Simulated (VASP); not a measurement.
# Ru (P6_3/mmc) in VASP: single point with r2SCAN

Aim: the single point of Ru with r2SCAN.

All numbers are computed with VASP 6.6.1; they aren't measurements. Logs are shortened: lines on timing, memory, paths and dates and some standing lists are left out, and cuts for length are marked.

## Step 1: The cell of the first run

Symmetry: P6_3/mmc, No. 194, hexagonal system. The conventional cell has a = 2.704 Å, b = 2.704 Å, c = 4.261 Å, α = 90.00°, β = 90.00°, γ = 120.00°. Ru (site symmetry -6m2) has 12 Ru at 2.64 to 2.70 Å within 3.5 Å.

## Step 2: Single point, r2SCAN

The input, POSCAR:

```
Ru
1.0
    2.7042163898      0.0000000000      0.0000000000
    1.3521081949      2.3419200909      0.0000000000
    0.0000000000      0.0000000000      4.2609010593
Ru
2
Direct
    0.0000000000      0.0000000000      0.1000000000
    0.3333333333      0.3333333333      0.6000000000
```

The input, INCAR.step1:

```
SYSTEM = Ru
PREC = Accurate
ENCUT = 550
ISMEAR = 0
SIGMA = 0.1
LREAL = .False.
LASPH = .True.
NELM = 120
NBANDS = 21
GGA = PE
ALGO = Normal
EDIFF = 1E-5
LWAVE = .True.
LCHARG = .False.
GGA_COMPAT = .False.
```

The input, INCAR.step2:

```
SYSTEM = Ru
PREC = Accurate
ENCUT = 550
EDIFF = 1E-6
ISMEAR = 0
SIGMA = 0.1
LREAL = .False.
LASPH = .True.
NELM = 120
ALGO = Normal
ISIF = 2
LWAVE = .False.
LCHARG = .True.
METAGGA = R2SCAN
LMIXTAU = .True.
LELF = .True.
LVHAR = .True.
NBANDS = 21
ISTART = 1
GGA_COMPAT = .False.
```

The input, KPOINTS:

```
regular mesh
0
Gamma
  24 24 14
  0 0 0
```

Potentials or basis: VASP PAW PBE potentials, release 64 (Ru_pv).

Run with:

```
$ cat potpaw_PBE.64/Ru_pv/POTCAR > POTCAR
$ cp INCAR.step1 INCAR
$ mpirun -np 1 vasp_std > vasp.out
$ cp INCAR.step2 INCAR
$ mpirun -np 1 vasp_std > vasp.out
```

OUTCAR:

```text
SYSTEM = Ru
   PREC = Accurate
   ENCUT = 550
   EDIFF = 1E-6
   ISMEAR = 0
   LREAL = .False.
   LASPH = .True.
   NELM = 120
   ISIF = 2
   METAGGA = R2SCAN
   ISTART = 1

 ion  position               nearest neighbor table
   1  0.000  0.000  0.100-   2 2.64   2 2.64   2 2.64   2 2.64   2 2.64   2 2.64
   2  0.333  0.333  0.600-   1 2.64   1 2.64   1 2.64   1 2.64   1 2.64   1 2.64

  LATTYP: Found a hexagonal cell.
 ALAT       =     2.7042163898
 C/A-ratio  =     1.5756509262

  Lattice vectors:

 A1 = (  -1.3521081949,  -2.3419200909,   0.0000000000)
 A2 = (   2.7042163898,   0.0000000000,   0.0000000000)
 A3 = (   0.0000000000,   0.0000000000,   4.2609010593)

Analysis of symmetry for initial positions (statically):
=====================================================================
 Subroutine PRICEL returns:
 Original cell was already a primitive cell.

 Routine SETGRP: Setting up the symmetry group for a
 hexagonal supercell.

 Subroutine GETGRP returns: Found 24 space group operations
 (whereof  6 operations were pure point group operations)
 out of a pool of 24 trial point group operations.

The static configuration has the point symmetry C_3v.
 The point group associated with its full space group is D_6h.

Analysis of symmetry for dynamics (positions and initial velocities):
=====================================================================
 Subroutine PRICEL returns:
 Original cell was already a primitive cell.

 Routine SETGRP: Setting up the symmetry group for a
 hexagonal supercell.

 Subroutine GETGRP returns: Found 24 space group operations
 (whereof  6 operations were pure point group operations)
 out of a pool of 24 trial point group operations.

The dynamic configuration has the point symmetry C_3v.
 The point group associated with its full space group is D_6h.

 Subroutine INISYM returns: Found 24 space group operations
 (whereof  6 operations are pure point group operations),
 and found     1 'primitive' translations

----------------------------------------------------------------------------------------

                                     Primitive cell

  volume of cell :      26.9845

  direct lattice vectors                    reciprocal lattice vectors
     2.704216390  0.000000000  0.000000000     0.369792892 -0.213500026  0.000000000
     1.352108195  2.341920091  0.000000000     0.000000000  0.427000052  0.000000000
     0.000000000  0.000000000  4.260901059     0.000000000  0.000000000  0.234692143

  length of vectors
     2.704216390  2.704216390  4.260901059     0.427000052  0.427000052  0.234692143

  position of ions in fractional coordinates (direct lattice)
     0.000000000  0.000000000  0.100000000
     0.333333333  0.333333333  0.600000000

  ion indices of the primitive-cell ions
   primitive index   ion index
                 1           1
                 2           2

----------------------------------------------------------------------------------------

 KPOINTS: regular mesh

Automatic generation of k-mesh.
 Grid dimensions read from file:
 generate k-points for:   24   24   14

 Generating k-lattice:

  Cartesian coordinates                     Fractional coordinates (reciprocal lattice)
     0.015408037 -0.008895834  0.000000000     0.041666667  0.000000000  0.000000000
     0.000000000  0.017791669  0.000000000     0.000000000  0.041666667  0.000000000
     0.000000000  0.000000000  0.016763724     0.000000000  0.000000000  0.071428571

  Length of vectors
     0.017791669  0.017791669  0.016763724

  Shift w.r.t. Gamma in fractional coordinates (k-lattice)
     0.000000000  0.000000000  0.000000000

 Subroutine IBZKPT returns following result:
 ===========================================

 Found    488 irreducible k-points:

 Following reciprocal coordinates:
            Coordinates               Weight
  0.000000  0.000000  0.000000      1.000000
  0.041667 -0.000000  0.000000      6.000000
  0.083333 -0.000000  0.000000      6.000000
  0.125000  0.000000  0.000000      6.000000
  0.166667  0.000000  0.000000      6.000000
  0.208333 -0.000000  0.000000      6.000000
[... 16 lines left out ...]
  0.458333  0.041667  0.000000     12.000000
  0.500000  0.041667  0.000000     12.000000
 [... further k-points ...]
   k-points           NKPTS =    488   k-points in BZ     NKDIM =    488   number of bands    NBANDS=     21
   number of dos      NEDOS =    301   number of ions     NIONS =      2
   total plane-waves  NPLWV =  20736
   dimension x,y,z NGX =    24 NGY =   24 NGZ =   36
   dimension x,y,z NGXF=    48 NGYF=   48 NGZF=   72
   ions per type =               2
   NGX,Y,Z   is equivalent  to a cutoff of  14.75, 14.75, 14.05 a.u.
   NGXF,Y,Z  is equivalent  to a cutoff of  29.51, 29.51, 28.09 a.u.
 SYSTEM =  Ru
   PREC   = accura    normal or accurate (medium, high low for compatibility)
   ISTART =      1    job   : 0-new  1-cont  2-samecut
   ICHARG =      0    charge: 1-file 2-atom 10-const
   ISPIN  =      1    spin polarized calculation?
   LNONCOLLINEAR =      F non collinear calculations
   LSORBIT =      F    spin-orbit coupling
   LASPH  =      T    aspherical Exc in radial PAW
   ENCUT  =  550.0 eV  40.42 Ry    6.36 a.u.   5.17  5.17  8.15*2*pi/ulx,y,z
   NELM   =    120;   NELMIN=  2; NELMDL=  0     # of ELM steps
   EDIFF  = 0.1E-05   stopping-criterion for ELM
   LREAL  =      F    real-space projection
   EDIFFG = 0.1E-04   stopping-criterion for IOM
   NSW    =      0    number of steps for IOM
   IBRION =     -1    ionic relax: 0-MD 1-quasi-New 2-CG
   NFREE  =      0    steps in history (QN), initial steepest desc. (CG)
   ISIF   =      2    stress and relaxation
   ISYM   =      2    0-nonsym 1-usesym 2-fastsym
   POTIM  = 0.5000    time-step for ionic-motion
   TEBEG  =    0.0;   TEEND  =   0.0 temperature during run
   PSTRESS=    0.0 pullay stress
   NELECT =      28.0000    total number of electrons
   NUPDOWN=      -1.0000    fix difference up-down
   EMIN   =  10.00;   EMAX   =-10.00  energy-range for DOS
   EFERMI =   0.00;   METHOD = LEGACY
   ISMEAR =     0;   SIGMA  =   0.10  broadening in eV -4-tet -1-fermi 0-gaus
   EFERMI_NEDOS =   21; number of points for ismear=-14 and -15
   IALGO  =     38    algorithm
   IMIX   =      4    mixing-type and parameters
     AMIX     =   0.40;   BMIX     =  1.00
     AMIX_MAG =   1.60;   BMIX_MAG =  1.00
  volume/ion in A,a.u.               =      13.49        91.05
  Fermi-wavevector in a.u.,A,eV,Ry     =   1.657382  3.131997 37.374032  2.746914
  Thomas-Fermi vector in A             =   2.745144
   LORBIT       =      0    0 simple, 1 ext, 2 COOP (PROOUT), +10 PAW based schemes
   METAGGA = R2SCAN    functional components
   LHFCALC =     F    Hartree Fock is set to
   AEXX    =    0.0000 exact exchange contribution
   IVDW    =     0    specifies the selected vdW correction
   LEPSILON=     F    determine dielectric tensor
   LRPA    =     F    only Hartree local field effects (RPA)
 non-spin polarized calculation
 Gauss-broadening in eV      SIGMA  =   0.10
  energy-cutoff  :      550.00
  volume of cell :       26.98
 maximum number of plane-waves:       808
 NGX is ok and might be reduce to    24

 number of electron      27.9999999 magnetization

 Free energy of the ion-electron system (eV)
  ---------------------------------------------------
  ext. energy  EPLUGINS =         0.00000000
  ---------------------------------------------------
  free energy    TOTEN  =       -50.85677129 eV

  energy without entropy =      -50.84709912  energy(sigma->0) =      -50.85193521

 E-fermi :  12.8533     XC(G=0): -15.4527

 val. band max:       12.8525651695   @ k =   0.4167   0.0417   0.4286
 cond. band min:      12.8563957549   @ k =   0.4167   0.1250   0.1429
 fundamental gap:      0.0038305854
 Fermi energy:        12.8533379441

 k-point     1 :       0.0000    0.0000    0.0000
  band No.  band energies     occupation
      1     -32.2747      2.00000
      2     -31.2505      2.00000
      3     -31.2505      2.00000
      4     -31.0599      2.00000
      5     -31.0599      2.00000
      6     -31.0047      2.00000
[... 13 lines left out ...]
     20      21.2478      0.00000
     21      23.8147      0.00000

 k-point     2 :       0.0417   -0.0000    0.0000
  band No.  band energies     occupation
      1     -32.2681      2.00000
      2     -31.2644      2.00000
      3     -31.2553      2.00000
      4     -31.0744      2.00000
      5     -31.0617      2.00000
      6     -31.0078      2.00000
[... 13 lines left out ...]
     20      21.2478      0.00000
     21      23.8045      0.00000

 k-point     3 :       0.0833   -0.0000    0.0000
  band No.  band energies     occupation
      1     -32.2486      2.00000
      2     -31.3050      2.00000
      3     -31.2690      2.00000
      4     -31.1169      2.00000
      5     -31.0671      2.00000
      6     -31.0170      2.00000
[... 13 lines left out ...]
     20      21.2478      0.00000
     21      23.7723      0.00000

 k-point     4 :       0.1250    0.0000    0.0000
  band No.  band energies     occupation
      1     -32.2169      2.00000
      2     -31.3696      2.00000
      3     -31.2904      2.00000
      4     -31.1836      2.00000
      5     -31.0761      2.00000
      6     -31.0325      2.00000
[... 13 lines left out ...]
     20      21.2478      0.00000
     21      23.7160      0.00000

 k-point     5 :       0.1667    0.0000    0.0000
  band No.  band energies     occupation
      1     -32.1739      2.00000
      2     -31.4539      2.00000
      3     -31.3178      2.00000
      4     -31.2692      2.00000
      5     -31.0884      2.00000
      6     -31.0541      2.00000
[... 13 lines left out ...]
     20      21.2478      0.00000
     21      23.6363      0.00000
[... 382 lines left out ...]
     20      22.9408      0.00000
     21      23.3802      0.00000

 k-point    22 :       0.4167    0.0417    0.0000
  band No.  band energies     occupation
      1     -31.9761      2.00000
      2     -31.8261      2.00000
      3     -31.7717      2.00000
      4     -31.4839      2.00000
      5     -31.2671      2.00000
      6     -31.1815      2.00000
[... 13 lines left out ...]
     20      21.9165      0.00000
     21      24.2216      0.00000

 k-point    23 :       0.4583    0.0417    0.0000
  band No.  band energies     occupation
      1     -32.0284      2.00000
      2     -31.8180      2.00000
      3     -31.7735      2.00000
      4     -31.5006      2.00000
      5     -31.3061      2.00000
      6     -31.1907      2.00000
[... 13 lines left out ...]
     20      21.2478      0.00000
     21      24.3727      0.00000

 k-point    24 :       0.5000    0.0417    0.0000
  band No.  band energies     occupation
      1     -32.0554      2.00000
      2     -31.8418      2.00000
      3     -31.7424      2.00000
      4     -31.5091      2.00000
      5     -31.3303      2.00000
      6     -31.1955      2.00000
[... 13 lines left out ...]
     20      21.2478      0.00000
     21      24.5676      0.00000

 [... further k-points ...]
[... 5 lines left out ...]
  --------------------------------------------------------------------------------------
  -------------------------------------------------------------------------------------
  Total        0.2494550      0.2494550      0.2768941     -0.0000000     -0.0000000     -0.0000000
  in kB       14.8111158     14.8111158     16.4402819     -0.0000000     -0.0000000     -0.0000000
  external PRESSURE =      15.3541712 kB  Pullay stress =       0.0000000 kB

 VOLUME and BASIS-vectors are now :
 -----------------------------------------------------------------------------
  energy-cutoff  :      550.00
  volume of cell :       26.98
      direct lattice vectors                 reciprocal lattice vectors
     2.704216390  0.000000000  0.000000000     0.369792892 -0.213500026  0.000000000
     1.352108195  2.341920091  0.000000000     0.000000000  0.427000052  0.000000000
     0.000000000  0.000000000  4.260901059     0.000000000  0.000000000  0.234692143

 POSITION                                       TOTAL-FORCE (eV/Angst)
 -----------------------------------------------------------------------------------
      0.00000      0.00000      0.42609         0.000000      0.000000      0.000000
      1.35211      0.78064      2.55654        -0.000000     -0.000000     -0.000000
 -----------------------------------------------------------------------------------
    total drift:                                0.000000      0.000000     -0.000045

  FREE ENERGIE OF THE ION-ELECTRON SYSTEM (eV)
  ---------------------------------------------------
  free  energy   TOTEN  =       -50.8567712915 eV

  energy  without entropy=      -50.8470991224  energy(sigma->0) =      -50.85193521
```

Run time: 14 min. Hardware: 1 thread of Oxide Virtual Turin-like, shared host; peak memory 0.32 GiB.

What came out:

```
Free energy            : -50.8568 eV
Pressure               : 1.5 GPa
Band gap on the k mesh : zero (bands 14 and 15 overlap by 3.34 eV)
```

Caveat: the PAW data sets were made with another functional, which shifts forces and pressure a little.
